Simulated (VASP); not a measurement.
# CoO (R3m) in VASP: further runs, part 2 of 3

VASP 6.6.1. Earlier steps stand in the parts before.

## Step 3: Single point, r2SCAN, collinear spin, ferromagnetic start

Input file POSCAR:

```
CoO
1.0
    1.6022198417      0.9250420569      2.5664708903
   -1.6022198417      0.9250420569      2.5664708903
    0.0000000000     -1.8500841138      2.5664708903
Co O
1 1
Direct
    0.9989783200      0.9989783200      0.9989783200
    0.7510210300      0.7510210300      0.7510210300
```

Input file INCAR.step1:

```
  ALGO = Normal
  EDIFF = 1E-4
  ENCUT = 520
  GGA = PE
  ISMEAR = -1
  ISPIN = 2
  LASPH = True
  LCHARG = False
  LMAXMIX = 4
  LREAL = False
  LWAVE = True
  MAGMOM = 2 0
  NBANDS = 18
  NELM = 150
  PREC = Accurate
  SIGMA = 0.05
```

Input file INCAR.step2:

```
  ALGO = Normal
  EDIFF = 1E-7
  ENCUT = 520
  ISIF = 2
  ISMEAR = -1
  ISPIN = 2
  ISTART = 1
  LASPH = True
  LCHARG = False
  LMAXMIX = 4
  LMIXTAU = True
  LORBIT = 11
  LREAL = False
  LWAVE = False
  MAGMOM = 2 0
  METAGGA = R2SCAN
  NBANDS = 18
  NELM = 150
  PREC = Accurate
  SIGMA = 0.05
```

Input file KPOINTS:

```
k-points
0
Gamma
  6 6 6
```

Potentials or basis: VASP PAW PBE potentials, release 64 (Co, O).

Launch:

```bash
$ cat potpaw_PBE.64/Co/POTCAR potpaw_PBE.64/O/POTCAR > POTCAR
$ cp INCAR.step1 INCAR
$ mpirun -np 1 vasp_std > vasp.out
$ cp INCAR.step2 INCAR
$ mpirun -np 1 vasp_std > vasp.out
```

OUTCAR:

```text
EDIFF = 1E-7
   ENCUT = 520
   ISIF = 2
   ISMEAR = -1
   ISPIN = 2
   ISTART = 1
   LASPH = True
   LORBIT = 11
   LREAL = False
   METAGGA = R2SCAN
   NELM = 150
   PREC = Accurate

 ion  position               nearest neighbor table
   1  0.999  0.999  0.999-   2 1.91   2 1.96   2 1.96   2 1.96
   2  0.751  0.751  0.751-   1 1.91   1 1.96   1 1.96   1 1.96

  LATTYP: Found a trigonal (rhomboedric) cell.
 ALAT       =     3.1637926700
 COS(alpha) =     0.4870699110

  Lattice vectors:

 A1 = (   1.6022198417,   0.9250420569,   2.5664708903)
[... 1221 lines left out ...]
  external PRESSURE =      38.2220733 kB  Pullay stress =       0.0000000 kB

 VOLUME and BASIS-vectors are now :
 -----------------------------------------------------------------------------
  energy-cutoff  :      520.00
  volume of cell :       22.82
      direct lattice vectors                 reciprocal lattice vectors
     1.602219842  0.925042057  2.566470890     0.312067038  0.180171988  0.129880037
    -1.602219842  0.925042057  2.566470890    -0.312067038  0.180171988  0.129880037
     0.000000000 -1.850084114  2.566470890     0.000000000 -0.360343977  0.129880037

 POSITION                                       TOTAL-FORCE (eV/Angst)
 -----------------------------------------------------------------------------------
      0.00000      0.00000      7.69155         0.000000     -0.000000      0.363092
      0.00000      0.00000      5.78242         0.000000      0.000000     -0.363092
 -----------------------------------------------------------------------------------
    total drift:                               -0.000000      0.000000      0.011398

  FREE ENERGIE OF THE ION-ELECTRON SYSTEM (eV)
  ---------------------------------------------------
  free  energy   TOTEN  =       -21.3515117131 eV

  energy  without entropy=      -21.3490284161  energy(sigma->0) =      -21.35027006

 total charge

# of ion       s       p       d       tot
------------------------------------------
    1        0.359   0.469   7.165   7.993
    2        1.553   3.503   0.000   5.056
--------------------------------------------------
tot          1.912   3.973   7.165  13.049

 magnetization (x)

# of ion       s       p       d       tot
------------------------------------------
    1        0.023   0.063   2.529   2.615
    2        0.021   0.256   0.000   0.277
--------------------------------------------------
tot          0.045   0.319   2.529   2.892
```

OUTCAR.step1:

```text
EDIFF = 1E-4
   ENCUT = 520
   GGA = PE
   ISMEAR = -1
   ISPIN = 2
[... 1250 lines left out ...]
      0.00000      0.00000      7.69155         0.000000     -0.000000      0.281673
      0.00000      0.00000      5.78242         0.000000      0.000000     -0.281673
 -----------------------------------------------------------------------------------
    total drift:                                0.000000      0.000000      0.000483

  FREE ENERGIE OF THE ION-ELECTRON SYSTEM (eV)
  ---------------------------------------------------
  free  energy   TOTEN  =       -13.3710822673 eV

  energy  without entropy=      -13.3578595980  energy(sigma->0) =      -13.36447093
```

Run time: 4.6 min. Hardware: 1 thread of AMD EPYC 7R13, shared host; peak memory 0.14 GiB.

Results:

```
Free energy                                           : -21.3515 eV
Pressure                                              : 3.8 GPa
Largest force                                         : 0.363 eV/Å
Net moment                                            : 2.99 μB per cell
Site moments                                          : Co +2.62; O +0.28 μB
Valence electrons inside the program's atomic spheres : Co 7.99; O 5.06
```

Forces on the atoms (eV/Å):
```
Co   0.000  0.000  0.363
O    0.000  0.000 -0.363
```

Stress tensor (GPa, compression positive):
```
1.56 0.00 0.00
0.00 1.56 0.00
0.00 0.00 8.34
```

Levels at points of the mesh, in eV from the Fermi level:
Spin up:
| k point | band 7 | band 8 | band 9 | band 10 | band 11 | band 12 |
| --- | --- | --- | --- | --- | --- | --- |
| (0.00, 0.00, 0.00) | -0.09 | -0.09 | 0.01 | 0.33 | 14.62 | 14.62 |
| (0.50, 0.00, 0.00) | -2.51 | -0.85 | -0.83 | 6.07 | 7.29 | 13.98 |
| (0.50, 0.50, 0.00) | -2.27 | -2.15 | -1.70 | 5.29 | 10.53 | 11.47 |
| (0.50, 0.50, 0.50) | -2.59 | -0.95 | -0.95 | 6.03 | 7.59 | 13.88 |
Spin down:
```
           k point  band 4  band 5  band 6  band 7  band 8  band 9
(0.00, 0.00, 0.00)   -4.76   -0.80   -0.80    1.15    3.74    3.74
(0.50, 0.00, 0.00)   -4.67   -0.48   -0.44    1.40    2.83    2.85
(0.50, 0.50, 0.00)   -4.41   -0.42   -0.15    0.15    2.09    2.14
(0.50, 0.50, 0.50)   -4.64   -0.41   -0.41    1.20    2.71    2.71
```

Caveat: the k points lie up to 0.40 Å⁻¹ apart; the PAW data sets were made with another functional, which shifts forces and pressure a little; a cell with one magnetic atom can't hold antiferromagnetic order, which such compounds often take; semilocal functionals often make such compounds metallic where correlation or magnetic order opens a gap, which also shifts bond lengths.

## Step 4: Single point, PBE, collinear spin, zero start

Input file INCAR:

```
PREC     = Accurate       # precision mode
ENCUT    = 520            # plane-wave cutoff, eV
EDIFF    = 1E-6           # SCF threshold, eV
ISMEAR   = -1             # smearing method
SIGMA    = 0.05           # smearing width, eV
LREAL    = False          # projectors in reciprocal space
LASPH    = True           # aspherical terms in the spheres
NELM     = 150            # most SCF steps
ALGO     = Normal         # electronic algorithm
ISIF     = 2              # what is computed and relaxed
LWAVE    = False          # write WAVECAR
LCHARG   = False          # write CHGCAR
ISPIN    = 2              # spin polarisation
MAGMOM   = 0 0            # initial moments
LORBIT   = 11             # projections on sites
NUPDOWN  = 0.0            # fixed moment
LMAXMIX  = 4              # l up to which the mixer works
GGA      = PE             # functional
NBANDS   = 18             # bands
```

Input file KPOINTS:

```
regular mesh
0
Gamma
  9 9 9
```

POSCAR is that of step 3.

Potentials or basis: VASP PAW PBE potentials, release 64 (Co, O).

Launch:

```bash
$ cat potpaw_PBE.64/Co/POTCAR potpaw_PBE.64/O/POTCAR > POTCAR
$ mpirun -np 1 vasp_std > vasp.out
```

OUTCAR:

```text
PREC = Accurate
   ENCUT = 520
   EDIFF = 1E-6
   ISMEAR = -1
   LREAL = False
   LASPH = True
   NELM = 150
   ISIF = 2
   ISPIN = 2
   LORBIT = 11
   NUPDOWN = 0.0
   GGA = PE

 ion  position               nearest neighbor table
   1  0.999  0.999  0.999-   2 1.91   2 1.96   2 1.96   2 1.96
   2  0.751  0.751  0.751-   1 1.91   1 1.96   1 1.96   1 1.96

  LATTYP: Found a trigonal (rhomboedric) cell.
 ALAT       =     3.1637926700
 COS(alpha) =     0.4870699110

  Lattice vectors:

 A1 = (   1.6022198417,   0.9250420569,   2.5664708903)
 A2 = (  -1.6022198417,   0.9250420569,   2.5664708903)
 A3 = (   0.0000000000,  -1.8500841138,   2.5664708903)

Analysis of symmetry for initial positions (statically):
=====================================================================
 Subroutine PRICEL returns:
 Original cell was already a primitive cell.

 Routine SETGRP: Setting up the symmetry group for a
 trigonal (rhombohedral) supercell.

 Subroutine GETGRP returns: Found  6 space group operations
 (whereof  6 operations were pure point group operations)
 out of a pool of 12 trial point group operations.

The static configuration has the point symmetry C_3v.

Analysis of symmetry for dynamics (positions and initial velocities):
=====================================================================
 Subroutine PRICEL returns:
 Original cell was already a primitive cell.

 Routine SETGRP: Setting up the symmetry group for a
 trigonal (rhombohedral) supercell.

 Subroutine GETGRP returns: Found  6 space group operations
 (whereof  6 operations were pure point group operations)
 out of a pool of 12 trial point group operations.

The dynamic configuration has the point symmetry C_3v.

Analysis of structural, dynamic, and magnetic symmetry:
=====================================================================
 Subroutine PRICEL returns:
 Original cell was already a primitive cell.

 Routine SETGRP: Setting up the symmetry group for a
 trigonal (rhombohedral) supercell.

 Subroutine GETGRP returns: Found  6 space group operations
 (whereof  6 operations were pure point group operations)
 out of a pool of 12 trial point group operations.

The overall configuration has the point symmetry C_3v.

 Subroutine INISYM returns: Found  6 space group operations
 (whereof  6 operations are pure point group operations),
 and found     1 'primitive' translations

----------------------------------------------------------------------------------------

                                     Primitive cell

  volume of cell :      22.8229

  direct lattice vectors                    reciprocal lattice vectors
     1.602219842  0.925042057  2.566470890     0.312067038  0.180171988  0.129880037
    -1.602219842  0.925042057  2.566470890    -0.312067038  0.180171988  0.129880037
     0.000000000 -1.850084114  2.566470890     0.000000000 -0.360343977  0.129880037

  length of vectors
     3.163792670  3.163792670  3.163792670     0.383036037  0.383036037  0.383036037

  position of ions in fractional coordinates (direct lattice)
     0.998978320  0.998978320  0.998978320
     0.751021030  0.751021030  0.751021030

  ion indices of the primitive-cell ions
   primitive index   ion index
                 1           1
                 2           2

[... 58 lines left out ...]
   ions per type =               1   1
   NGX,Y,Z   is equivalent  to a cutoff of  12.61, 12.61, 12.61 a.u.
   NGXF,Y,Z  is equivalent  to a cutoff of  25.22, 25.22, 25.22 a.u.
 SYSTEM =  unknown system
   PREC   = accura    normal or accurate (medium, high low for compatibility)
   ISTART =      0    job   : 0-new  1-cont  2-samecut
   ICHARG =      2    charge: 1-file 2-atom 10-const
   ISPIN  =      2    spin polarized calculation?
   LNONCOLLINEAR =      F non collinear calculations
   LSORBIT =      F    spin-orbit coupling
   LASPH  =      T    aspherical Exc in radial PAW
   ENCUT  =  520.0 eV  38.22 Ry    6.18 a.u.   5.88  5.88  5.88*2*pi/ulx,y,z
   NELM   =    150;   NELMIN=  2; NELMDL= -5     # of ELM steps
   EDIFF  = 0.1E-05   stopping-criterion for ELM
   LREAL  =      F    real-space projection
   EDIFFG = 0.1E-04   stopping-criterion for IOM
   NSW    =      0    number of steps for IOM
   IBRION =     -1    ionic relax: 0-MD 1-quasi-New 2-CG
   NFREE  =      0    steps in history (QN), initial steepest desc. (CG)
   ISIF   =      2    stress and relaxation
   ISYM   =      2    0-nonsym 1-usesym 2-fastsym
   POTIM  = 0.5000    time-step for ionic-motion
   TEBEG  =    0.0;   TEEND  =   0.0 temperature during run
   PSTRESS=    0.0 pullay stress
   NELECT =      15.0000    total number of electrons
   NUPDOWN=       0.0000    fix difference up-down
   EMIN   =  10.00;   EMAX   =-10.00  energy-range for DOS
   EFERMI =   0.00;   METHOD = LEGACY
   ISMEAR =    -1;   SIGMA  =   0.05  broadening in eV -4-tet -1-fermi 0-gaus
   EFERMI_NEDOS =   21; number of points for ismear=-14 and -15
   IALGO  =     38    algorithm
   IMIX   =      4    mixing-type and parameters
     AMIX     =   0.40;   BMIX     =  1.00
     AMIX_MAG =   1.60;   BMIX_MAG =  1.00
  volume/ion in A,a.u.               =      11.41        77.01
  Fermi-wavevector in a.u.,A,eV,Ry     =   1.423360  2.689761 27.564786  2.025955
  Thomas-Fermi vector in A             =   2.543966
   LORBIT       =     11    0 simple, 1 ext, 2 COOP (PROOUT), +10 PAW based schemes
   GGA     = PE    functional components
   LHFCALC =     F    Hartree Fock is set to
   AEXX    =    0.0000 exact exchange contribution
   IVDW    =     0    specifies the selected vdW correction
   LEPSILON=     F    determine dielectric tensor
   LRPA    =     F    only Hartree local field effects (RPA)
 spin polarized calculation
  energy-cutoff  :      520.00
  volume of cell :       22.82
 maximum number of plane-waves:       624
   NGX = 11   NGY = 11   NGZ = 11

 number of electron      15.0000010 magnetization      -0.0000000

 number of electron      15.0000010 magnetization       0.0000000

 Free energy of the ion-electron system (eV)
  ---------------------------------------------------
  ext. energy  EPLUGINS =         0.00000000
  ---------------------------------------------------
  free energy    TOTEN  =       -13.00030691 eV

  energy without entropy =      -12.97023747  energy(sigma->0) =      -12.98527219

 E-fermi :   6.1455     XC(G=0): -11.2628

 val. band max:        6.1404730427   @ k =   0.3333   0.3333   0.0000
 cond. band min:       6.1524168102   @ k =  -0.3333  -0.3333   0.1111
 fundamental gap:      0.0119437674
 Fermi energy:         6.1455313393

 spin component 1

 k-point     1 :       0.0000    0.0000    0.0000
  band No.  band energies     occupation
      1     -14.1983      1.00000
      2       0.1962      1.00000
      3       0.2703      1.00000
      4       0.2703      1.00000
      5       4.8784      1.00000
      6       4.8784      1.00000
[... 493 lines left out ...]
     17      34.5753      0.00000
     18      34.6667      0.00000

 [... further k-points ...]

 spin component 2

 k-point     1 :       0.0000    0.0000    0.0000
  band No.  band energies     occupation
      1     -14.1983      1.00000
      2       0.1962      1.00000
      3       0.2703      1.00000
      4       0.2703      1.00000
      5       4.8784      1.00000
      6       4.8784      1.00000
[... 493 lines left out ...]
     17      34.5753      0.00000
     18      34.6667      0.00000

 [... further k-points ...]
[... 5 lines left out ...]
  --------------------------------------------------------------------------------------
  -------------------------------------------------------------------------------------
  Total       -2.0869086     -2.0869086     -1.7075451      0.0000000      0.0000000      0.0000000
  in kB     -146.5017569   -146.5017569   -119.8703004      0.0000000      0.0000000      0.0000000
  external PRESSURE =    -137.6246047 kB  Pullay stress =       0.0000000 kB

 VOLUME and BASIS-vectors are now :
 -----------------------------------------------------------------------------
  energy-cutoff  :      520.00
  volume of cell :       22.82
      direct lattice vectors                 reciprocal lattice vectors
     1.602219842  0.925042057  2.566470890     0.312067038  0.180171988  0.129880037
    -1.602219842  0.925042057  2.566470890    -0.312067038  0.180171988  0.129880037
     0.000000000 -1.850084114  2.566470890     0.000000000 -0.360343977  0.129880037

 POSITION                                       TOTAL-FORCE (eV/Angst)
 -----------------------------------------------------------------------------------
      0.00000      0.00000      7.69155         0.000000      0.000000      0.205166
      0.00000      0.00000      5.78242         0.000000      0.000000     -0.205166
 -----------------------------------------------------------------------------------
    total drift:                               -0.000000      0.000000      0.000002

  FREE ENERGIE OF THE ION-ELECTRON SYSTEM (eV)
  ---------------------------------------------------
  free  energy   TOTEN  =       -13.0003069063 eV

  energy  without entropy=      -12.9702374667  energy(sigma->0) =      -12.98527219

 total charge

# of ion       s       p       d       tot
------------------------------------------
    1        0.330   0.424   7.316   8.070
    2        1.563   3.373   0.000   4.936
--------------------------------------------------
tot          1.893   3.797   7.316  13.005

 magnetization (x)

# of ion       s       p       d       tot
------------------------------------------
    1       -0.000  -0.000  -0.000  -0.000
    2       -0.000   0.000   0.000  -0.000
--------------------------------------------------
tot         -0.000   0.000  -0.000  -0.000
```

It took 32 s on 1 thread of Intel Xeon Platinum 8488C (Sapphire Rapids), shared host; peak memory 0.17 GiB.

Results:

```
Free energy                                           : -13.0003 eV
Pressure                                              : -13.8 GPa
Largest force                                         : 0.205 eV/Å
Net moment                                            : 0.00 μB per cell
Valence electrons inside the program's atomic spheres : Co 8.07; O 4.94
```

Forces on the atoms (eV/Å):
```
Co   0.000  0.000  0.205
O    0.000  0.000 -0.205
```

Stress tensor (GPa, compression positive):
```
-14.65   0.00   0.00
  0.00 -14.65   0.00
  0.00   0.00 -11.99
```

Caveat: the total moment is fixed, so each spin has its own Fermi level.

## Step 5: Single point, PBE, collinear spin, ferromagnetic start

Input file INCAR:

```
SYSTEM = CoO
PREC = Accurate
ENCUT = 520
EDIFF = 1E-7
ISMEAR = -1
SIGMA = 0.05
LREAL = .FALSE.
LASPH = .TRUE.
NELM = 150
ALGO = Normal
ISIF = 2
LWAVE = .FALSE.
LCHARG = .TRUE.
ISPIN = 2
MAGMOM = 0.5 0
LORBIT = 11
NUPDOWN = 0.5
LMAXMIX = 4
GGA = PE
LELF = .TRUE.
LVHAR = .TRUE.
NBANDS = 18
```

Input file KPOINTS:

```
regular mesh
0
G
  9 9 9
  0 0 0
```

POSCAR is that of step 4.

Launch:

```bash
$ cat potpaw_PBE.64/Co/POTCAR potpaw_PBE.64/O/POTCAR > POTCAR
$ mpirun -np 1 vasp_std > vasp.out
```

It took 35 s on 1 thread of Intel Xeon Platinum 8488C (Sapphire Rapids), shared host; peak memory 0.16 GiB.

It converged, with:

* Free energy: -13.0271 eV
* Pressure: -13.5 GPa
* Largest force: 0.199 eV/Å
* Net moment: 0.50 μB per cell
* Site moments: Co +0.47; O +0.03 μB
* Valence electrons inside the program's atomic spheres: Co 8.07; O 4.94

Forces in eV/Å, atoms in the order of the input:
```
Co   0.000  0.000  0.199
O    0.000  0.000 -0.199
```

Stress tensor (GPa, compression positive):
```
-14.37   0.00   0.00
  0.00 -14.37   0.00
  0.00   0.00 -11.69
```

Caveat: the total moment is fixed, so each spin has its own Fermi level; a cell with one magnetic atom can't hold antiferromagnetic order, which such compounds often take.

(Part 2 of 3 ends here.)
